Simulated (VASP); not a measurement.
# Ca2Al3O3 (P-6m2) in VASP: single point with PBE

Aim: the single point of Ca2Al3O3 with PBE.

Everything below comes from runs of VASP 6.6.1. Logs are shortened: lines on timing, memory, paths and dates and some standing lists are left out, and cuts for length are marked.

## (1) The cell of the first run

The structure is hexagonal, space group P-6m2 (No. 187). Conventional cell: a = 6.823 Å, b = 6.823 Å, c = 3.109 Å, α = 90.00°, β = 90.00°, γ = 120.00°. Within 3.9 Å of Ca (site symmetry -6m2) lie 6 Al at 2.96 Å and 2 Ca at 3.11 Å and 6 O at 3.41 Å. Within 3.5 Å of Ca (site symmetry -6m2) lie 6 O at 2.55 Å and 2 Ca at 3.11 Å and 6 Al at 3.46 Å. Al (site symmetry mm2) has 4 O at 2.32 Å and 4 Al at 2.46 to 3.11 Å and 2 Ca at 2.96 Å within 3.2 Å. Within 3.2 Å of O (site symmetry mm2) lie 4 Al at 2.32 Å and 2 Ca at 2.55 Å and 2 O at 3.11 Å.

The cell was generated, and may not be a known phase.

## (2) Single point, PBE

File INCAR:

```
PREC = Accurate ; ENCUT = 600
EDIFF = 1E-6 ; ISMEAR = 0
SIGMA = 0.2 ; LREAL = F
LASPH = T ; NELM = 120
ALGO = Normal ; ISIF = 2
LWAVE = F ; LCHARG = F
GGA = PE ; NBANDS = 34
GGA_COMPAT = F
```

File KPOINTS:

```
Automatic mesh
0
Gamma
  4 4 4
```

File POSCAR:

```
Ca2Al3O3
1.0
    6.8233400754     -0.0000000037      0.0000000000
   -3.4116700345      5.9091858458      0.0000000000
    0.0000000000      0.0000000000      3.1094251159
Ca Al O
2 3 3
Direct
    0.0000000000      0.0000000000      0.5000000000
    0.6666666667      0.3333333333      0.0000000000
    0.5737802280      0.7868901140      0.0000000000
    0.2131098860      0.7868901140      0.0000000000
    0.2131098860      0.4262197720      0.0000000000
    0.0077022016      0.5038511008      0.5000000000
    0.4961488992      0.5038511008      0.5000000000
    0.4961488992      0.9922977984      0.5000000000
```

Potentials or basis: VASP PAW PBE potentials, release 64 (Ca_sv, Al, O).

Started as:

```console
> cat potpaw_PBE.64/Ca_sv/POTCAR potpaw_PBE.64/Al/POTCAR potpaw_PBE.64/O/POTCAR > POTCAR
> mpirun -np 1 vasp_std > vasp.out
```

OUTCAR:

```text
PREC = Accurate
   ENCUT = 600
   EDIFF = 1E-6
   ISMEAR = 0
   LREAL = F
   LASPH = T
   NELM = 120
   ISIF = 2
   GGA = PE

 ion  position               nearest neighbor table
   1  0.000  0.000  0.500-   5 2.96   5 2.96   3 2.96   3 2.96   4 2.96   4 2.96
   2  0.667  0.333  0.000-   8 2.55   8 2.55   6 2.55   6 2.55   7 2.55   7 2.55
   3  0.574  0.787  0.000-   7 2.32   7 2.32   8 2.32   8 2.32   5 2.46   4 2.46   1 2.96   1 2.96

   4  0.213  0.787  0.000-   6 2.32   6 2.32   8 2.32   8 2.32   5 2.46   3 2.46   1 2.96   1 2.96

   5  0.213  0.426  0.000-   7 2.32   7 2.32   6 2.32   6 2.32   3 2.46   4 2.46   1 2.96   1 2.96

   6  0.008  0.504  0.500-   4 2.32   4 2.32   5 2.32   5 2.32   2 2.55   2 2.55
   7  0.496  0.504  0.500-   3 2.32   3 2.32   5 2.32   5 2.32   2 2.55   2 2.55
   8  0.496  0.992  0.500-   4 2.32   4 2.32   3 2.32   3 2.32   2 2.55   2 2.55

  LATTYP: Found a hexagonal cell.
 ALAT       =     6.8233400754
 C/A-ratio  =     0.4557042565

  Lattice vectors:

 A1 = (   6.8233400754,  -0.0000000037,   0.0000000000)
 A2 = (  -3.4116700345,   5.9091858458,   0.0000000000)
 A3 = (   0.0000000000,   0.0000000000,   3.1094251159)

Analysis of symmetry for initial positions (statically):
=====================================================================
 Subroutine PRICEL returns:
 Original cell was already a primitive cell.

 Routine SETGRP: Setting up the symmetry group for a
 hexagonal supercell.

 Subroutine GETGRP returns: Found 12 space group operations
 (whereof 12 operations were pure point group operations)
 out of a pool of 24 trial point group operations.

The static configuration has the point symmetry D_3h.

Analysis of symmetry for dynamics (positions and initial velocities):
=====================================================================
 Subroutine PRICEL returns:
 Original cell was already a primitive cell.

 Routine SETGRP: Setting up the symmetry group for a
 hexagonal supercell.

 Subroutine GETGRP returns: Found 12 space group operations
 (whereof 12 operations were pure point group operations)
 out of a pool of 24 trial point group operations.

The dynamic configuration has the point symmetry D_3h.

 Subroutine INISYM returns: Found 12 space group operations
 (whereof 12 operations are pure point group operations),
 and found     1 'primitive' translations

----------------------------------------------------------------------------------------

                                     Primitive cell

  volume of cell :     125.3732

  direct lattice vectors                    reciprocal lattice vectors
     6.823340075 -0.000000004  0.000000000     0.146555791  0.084614025  0.000000000
    -3.411670035  5.909185846  0.000000000     0.000000000  0.169228050  0.000000000
     0.000000000  0.000000000  3.109425116     0.000000000  0.000000000  0.321602857

  length of vectors
     6.823340075  6.823340075  3.109425116     0.169228050  0.169228050  0.321602857

  position of ions in fractional coordinates (direct lattice)
     0.000000000  0.000000000  0.500000000
     0.666666667  0.333333333  0.000000000
     0.573780228  0.786890114  0.000000000
     0.213109886  0.786890114  0.000000000
     0.213109886  0.426219772  0.000000000
     0.007702202  0.503851101  0.500000000
     0.496148899  0.503851101  0.500000000
     0.496148899  0.992297798  0.500000000

  ion indices of the primitive-cell ions
   primitive index   ion index
                 1           1
                 2           2
                 3           3
                 4           4
                 5           5
                 6           6
                 7           7
                 8           8

----------------------------------------------------------------------------------------

 KPOINTS: Automatic mesh

Automatic generation of k-mesh.
 Grid dimensions read from file:
 generate k-points for:    4    4    4

 Generating k-lattice:

  Cartesian coordinates                     Fractional coordinates (reciprocal lattice)
     0.036638948  0.021153506  0.000000000     0.250000000 -0.000000000  0.000000000
     0.000000000  0.042307013  0.000000000     0.000000000  0.250000000  0.000000000
     0.000000000  0.000000000  0.080400714     0.000000000  0.000000000  0.250000000

  Length of vectors
     0.042307013  0.042307013  0.080400714

  Shift w.r.t. Gamma in fractional coordinates (k-lattice)
     0.000000000  0.000000000  0.000000000

 Subroutine IBZKPT returns following result:
 ===========================================

 Found     12 irreducible k-points:

 Following reciprocal coordinates:
            Coordinates               Weight
  0.000000  0.000000  0.000000      1.000000
  0.250000 -0.000000  0.000000      6.000000
  0.500000 -0.000000  0.000000      3.000000
  0.250000  0.250000  0.000000      6.000000
  0.000000  0.000000  0.250000      2.000000
  0.250000 -0.000000  0.250000     12.000000
  0.500000 -0.000000  0.250000      6.000000
  0.250000  0.250000  0.250000     12.000000
  0.000000  0.000000  0.500000      1.000000
  0.250000 -0.000000  0.500000      6.000000
  0.500000 -0.000000  0.500000      3.000000
  0.250000  0.250000  0.500000      6.000000
   k-points           NKPTS =     12   k-points in BZ     NKDIM =     12   number of bands    NBANDS=     34
   number of dos      NEDOS =    301   number of ions     NIONS =      8
   total plane-waves  NPLWV =  87808
   dimension x,y,z NGX =    56 NGY =   56 NGZ =   28
   dimension x,y,z NGXF=   112 NGYF=  112 NGZF=   56
   ions per type =               2   3   3
   NGX,Y,Z   is equivalent  to a cutoff of  13.64, 13.64, 14.97 a.u.
   NGXF,Y,Z  is equivalent  to a cutoff of  27.29, 27.29, 29.94 a.u.
 SYSTEM =  unknown system
   PREC   = accura    normal or accurate (medium, high low for compatibility)
   ISTART =      0    job   : 0-new  1-cont  2-samecut
   ICHARG =      2    charge: 1-file 2-atom 10-const
   ISPIN  =      1    spin polarized calculation?
   LNONCOLLINEAR =      F non collinear calculations
   LSORBIT =      F    spin-orbit coupling
   LASPH  =      T    aspherical Exc in radial PAW
   ENCUT  =  600.0 eV  44.10 Ry    6.64 a.u.  13.63 13.63  6.21*2*pi/ulx,y,z
   NELM   =    120;   NELMIN=  2; NELMDL= -5     # of ELM steps
   EDIFF  = 0.1E-05   stopping-criterion for ELM
   LREAL  =      F    real-space projection
   EDIFFG = 0.1E-04   stopping-criterion for IOM
   NSW    =      0    number of steps for IOM
   IBRION =     -1    ionic relax: 0-MD 1-quasi-New 2-CG
   NFREE  =      0    steps in history (QN), initial steepest desc. (CG)
   ISIF   =      2    stress and relaxation
   ISYM   =      2    0-nonsym 1-usesym 2-fastsym
   POTIM  = 0.5000    time-step for ionic-motion
   TEBEG  =    0.0;   TEEND  =   0.0 temperature during run
   PSTRESS=    0.0 pullay stress
   NELECT =      47.0000    total number of electrons
   NUPDOWN=      -1.0000    fix difference up-down
   EMIN   =  10.00;   EMAX   =-10.00  energy-range for DOS
   EFERMI =   0.00;   METHOD = LEGACY
   ISMEAR =     0;   SIGMA  =   0.20  broadening in eV -4-tet -1-fermi 0-gaus
   EFERMI_NEDOS =   21; number of points for ismear=-14 and -15
   IALGO  =     38    algorithm
   IMIX   =      4    mixing-type and parameters
     AMIX     =   0.40;   BMIX     =  1.00
     AMIX_MAG =   1.60;   BMIX_MAG =  1.00
  volume/ion in A,a.u.               =      15.67       105.76
  Fermi-wavevector in a.u.,A,eV,Ry     =   1.180427  2.230684 18.958471  1.393408
  Thomas-Fermi vector in A             =   2.316720
   LORBIT       =      0    0 simple, 1 ext, 2 COOP (PROOUT), +10 PAW based schemes
   GGA     = PE    functional components
   LHFCALC =     F    Hartree Fock is set to
   AEXX    =    0.0000 exact exchange contribution
   IVDW    =     0    specifies the selected vdW correction
   LEPSILON=     F    determine dielectric tensor
   LRPA    =     F    only Hartree local field effects (RPA)
 non-spin polarized calculation
 Gauss-broadening in eV      SIGMA  =   0.20
  energy-cutoff  :      600.00
  volume of cell :      125.37
 maximum number of plane-waves:      4219
 NGX is ok and might be reduce to    56

 number of electron      47.0000005 magnetization

 Free energy of the ion-electron system (eV)
  ---------------------------------------------------
  ext. energy  EPLUGINS =         0.00000000
  ---------------------------------------------------
  free energy    TOTEN  =       -39.26442069 eV

  energy without entropy =      -39.13697123  energy(sigma->0) =      -39.20069596

 E-fermi :   4.9548     XC(G=0):  -9.9056

 val. band max:        4.9490912310   @ k =   0.2500   0.2500   0.5000
 cond. band min:       4.9653952803   @ k =   0.2500  -0.0000   0.0000
 fundamental gap:      0.0163040493
 Fermi energy:         4.9548302701

 k-point     1 :       0.0000    0.0000    0.0000
  band No.  band energies     occupation
      1     -35.7640      2.00000
      2     -35.1302      2.00000
      3     -16.8571      2.00000
      4     -16.8571      2.00000
      5     -16.5124      2.00000
      6     -16.2685      2.00000
[... 26 lines left out ...]
     33      10.2511      0.00000
     34      10.2513      0.00000

 k-point     2 :       0.2500   -0.0000    0.0000
  band No.  band energies     occupation
      1     -35.7640      2.00000
      2     -35.1302      2.00000
      3     -16.8594      2.00000
      4     -16.8581      2.00000
      5     -16.5124      2.00000
      6     -16.2705      2.00000
[... 26 lines left out ...]
     33      10.2337      0.00000
     34      10.5459      0.00000

 k-point     3 :       0.5000   -0.0000    0.0000
  band No.  band energies     occupation
      1     -35.7640      2.00000
      2     -35.1302      2.00000
      3     -16.8618      2.00000
      4     -16.8590      2.00000
      5     -16.5124      2.00000
      6     -16.2724      2.00000
[... 26 lines left out ...]
     33      10.3270      0.00000
     34      10.7362      0.00000

 k-point     4 :       0.2500    0.2500    0.0000
  band No.  band energies     occupation
      1     -35.7640      2.00000
      2     -35.1302      2.00000
      3     -16.8631      2.00000
      4     -16.8577      2.00000
      5     -16.5124      2.00000
      6     -16.2718      2.00000
[... 26 lines left out ...]
     33      10.3131      0.00000
     34      10.3317      0.00000

 k-point     5 :       0.0000    0.0000    0.2500
  band No.  band energies     occupation
      1     -35.7261      2.00000
      2     -35.0912      2.00000
      3     -16.8780      2.00000
      4     -16.7740      2.00000
      5     -16.7740      2.00000
      6     -16.2220      2.00000
[... 26 lines left out ...]
     33      10.3056      0.00000
     34      10.4914      0.00000

 k-point     6 :       0.2500   -0.0000    0.2500
  band No.  band energies     occupation
      1     -35.7261      2.00000
      2     -35.0912      2.00000
      3     -16.8777      2.00000
      4     -16.7753      2.00000
      5     -16.7745      2.00000
      6     -16.2233      2.00000
[... 26 lines left out ...]
     33       9.7993      0.00000
     34      10.5100      0.00000

 k-point     7 :       0.5000   -0.0000    0.2500
  band No.  band energies     occupation
      1     -35.7261      2.00000
      2     -35.0912      2.00000
      3     -16.8774      2.00000
      4     -16.7765      2.00000
      5     -16.7750      2.00000
      6     -16.2246      2.00000
[... 26 lines left out ...]
     33       9.8495      0.00000
     34      10.1941      0.00000

 k-point     8 :       0.2500    0.2500    0.2500
  band No.  band energies     occupation
      1     -35.7261      2.00000
      2     -35.0912      2.00000
      3     -16.8774      2.00000
      4     -16.7771      2.00000
      5     -16.7745      2.00000
      6     -16.2240      2.00000
[... 26 lines left out ...]
     33       9.8612      0.00000
     34      10.2004      0.00000

 k-point     9 :       0.0000    0.0000    0.5000
  band No.  band energies     occupation
      1     -35.6879      2.00000
      2     -35.0518      2.00000
      3     -17.2124      2.00000
      4     -16.6888      2.00000
      5     -16.6888      2.00000
      6     -16.4974      2.00000
[... 26 lines left out ...]
     33       9.8709      0.00000
     34       9.8709      0.00000

 k-point    10 :       0.2500   -0.0000    0.5000
  band No.  band energies     occupation
      1     -35.6879      2.00000
      2     -35.0518      2.00000
      3     -17.2120      2.00000
      4     -16.6896      2.00000
      5     -16.6889      2.00000
      6     -16.4967      2.00000
[... 26 lines left out ...]
     33       9.7784      0.00000
     34      10.1005      0.00000

 k-point    11 :       0.5000   -0.0000    0.5000
  band No.  band energies     occupation
      1     -35.6879      2.00000
      2     -35.0518      2.00000
      3     -17.2115      2.00000
      4     -16.6903      2.00000
      5     -16.6889      2.00000
      6     -16.4961      2.00000
[... 26 lines left out ...]
     33      10.0685      0.00000
     34      10.2432      0.00000

 k-point    12 :       0.2500    0.2500    0.5000
  band No.  band energies     occupation
      1     -35.6879      2.00000
      2     -35.0518      2.00000
      3     -17.2115      2.00000
      4     -16.6902      2.00000
      5     -16.6890      2.00000
      6     -16.4961      2.00000
[... 26 lines left out ...]
     33      10.0327      0.00000
     34      10.3066      0.00000

------------------------ aborting loop because EDIFF is reached ----------------------------------------

  FORCE on cell =-STRESS in cart. coord.  units (eV):
  Direction    XX          YY          ZZ          XY          YZ          ZX
  --------------------------------------------------------------------------------------
  -------------------------------------------------------------------------------------
  Total        0.3361745      0.3361745     -0.2824980     -0.0000000     -0.0000000      0.0000000
  in kB        4.2960628      4.2960628     -3.6101157     -0.0000000     -0.0000000      0.0000000
  external PRESSURE =       1.6606700 kB  Pullay stress =       0.0000000 kB

 VOLUME and BASIS-vectors are now :
 -----------------------------------------------------------------------------
  energy-cutoff  :      600.00
  volume of cell :      125.37
      direct lattice vectors                 reciprocal lattice vectors
     6.823340075 -0.000000004  0.000000000     0.146555791  0.084614025  0.000000000
    -3.411670035  5.909185846  0.000000000     0.000000000  0.169228050  0.000000000
     0.000000000  0.000000000  3.109425116     0.000000000  0.000000000  0.321602857

 POSITION                                       TOTAL-FORCE (eV/Angst)
 -----------------------------------------------------------------------------------
      0.00000      0.00000      1.55471         0.000000      0.000000     -0.000000
      3.41167      1.96973      0.00000        -0.000000      0.000000     -0.000000
      1.23049      4.64988      0.00000        -0.063869     -0.036875     -0.000000
     -1.23049      4.64988      0.00000         0.063869     -0.036875     -0.000000
      0.00000      2.51861      0.00000         0.000000      0.073749     -0.000000
     -1.66642      2.97735      1.55471         0.011120      0.006420      0.000000
      1.66642      2.97735      1.55471        -0.011120      0.006420      0.000000
      0.00000      5.86367      1.55471        -0.000000     -0.012840     -0.000000
 -----------------------------------------------------------------------------------
    total drift:                               -0.000000      0.000000      0.000000

  FREE ENERGIE OF THE ION-ELECTRON SYSTEM (eV)
  ---------------------------------------------------
  free  energy   TOTEN  =       -39.2644206940 eV

  energy  without entropy=      -39.1369712338  energy(sigma->0) =      -39.20069596
```

Wall time 2.4 min (1 thread of Intel Xeon (Emerald Rapids), shared host); peak memory 0.31 GiB.

Results:

```yaml
Free_energy: -39.2644 eV
Pressure: 0.2 GPa
Largest_force: 0.074 eV/Å
Band_gap_on_the_k_mesh: zero (an odd number of electrons rules out a gap without spin polarisation)
```

Forces on the atoms (eV/Å):
```
Ca   0.000  0.000  0.000
Ca   0.000  0.000  0.000
Al  -0.064 -0.037  0.000
Al   0.064 -0.037  0.000
Al   0.000  0.074  0.000
O    0.011  0.006  0.000
O   -0.011  0.006  0.000
O    0.000 -0.013  0.000
```

Caveat: the k points lie up to 0.51 Å⁻¹ apart, too coarse for converged energies and pressures of a metal.
